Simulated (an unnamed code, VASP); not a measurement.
# Two plane-wave programs on GaN

File POSCAR:

```
GaN
1.0
    0.0000000000      2.1352350000      2.1352350000
    2.1352350000      0.0000000000      2.1352350000
    2.1352350000      2.1352350000      0.0000000000
Ga N
1 1
Direct
    0.0000000000      0.0000000000      0.0000000000
    0.5000000000      0.5000000000      0.5000000000
```

File INCAR.step1:

```
ALGO = Normal
EDIFF = 1E-5
ENCUT = 1460
GGA = PE
GGA_COMPAT = F
ISMEAR = 0
LASPH = T
LCHARG = F
LREAL = F
LWAVE = T
NBANDS = 16
NELM = 120
PREC = Accurate
SIGMA = 0.05
```

The input INCAR.step2:

```
ALGO = Normal
EDIFF = 1E-6
ENCUT = 1460
GGA_COMPAT = F
ISIF = 2
ISMEAR = 0
ISTART = 1
LASPH = T
LCHARG = F
LMIXTAU = T
LREAL = F
LWAVE = F
METAGGA = R2SCAN
NBANDS = 16
NELM = 120
PREC = Accurate
SIGMA = 0.05
```

KPOINTS

```
k-points
0
Gamma
  12 12 12
```

Input for the unnamed code:

```yaml
crystal:
  lattice:
    - [0.0, 2.135235, 2.135235]
    - [2.135235, 0.0, 2.135235]
    - [2.135235, 2.135235, 0.0]
  atoms:
    - { symbol: Ga, position: [0.0, 0.0, 0.0] }
    - { symbol: "N", position: [0.5, 0.5, 0.5] }
basis:
  ecutwfc: 500
kpoints:
  mp_grid: { grid: [12, 12, 12] }
hamiltonian:
  xc: r2scan
scf:
  occupations: { method: gaussian, width: 0.05 }
output:
  forces: true
  stress: true
  eigenvalues: true
  write_density: true
  write_potential: true
  elf: true
  volumetric_format: npy
```

Alike in both runs: task single point; functional r2SCAN; k mesh 12 × 12 × 12; occupations gaussian, width 0.05 eV; no spin polarisation.

|  | VASP | unnamed code |
| --- | --- | --- |
| version | VASP 6.6.1 | unnamed code |
| potentials or method | VASP PAW PBE potentials, release 64 (Ga_d, N_h) | scalar-relativistic, plane waves, PAW |
| plane-wave cutoff (eV) | 1460 | 500 |
| valence electrons in the cell | 18 | 18 |

```csv
,VASP,unnamed code,unnamed code less VASP
gap on the k mesh at the Fermi level (eV),0.89,0.91,+0.017
least direct gap on the mesh (eV),2.91,2.89,-0.026
pressure (GPa),-7.6,-8.5,-0.89
```

VASP's potentials were made for PBE, not for r2SCAN. The functional is the same, so the differences come from potentials, cutoffs and numerics.

Cost of the runs:

|  | unnamed code | VASP |
| --- | --- | --- |
| wall time | 3.6 s | not given |
| run on | 1 thread | 1 core |
| processor | Intel Xeon at 2.7 GHz | Intel Xeon Platinum 8375C (Ice Lake) |
| launch command | `dft run input.yaml --threads 1 --pin off --max-ram 2560MiB --backend cpu --events-out ev --progress --plain --runs-dir out` | `mpirun -np 1 vasp_std > vasp.out` |

Each run was timed once on a shared host, so it is rough. A time includes anything else that the run computed. The unnamed code was a development build. These times show the scale of the cost.
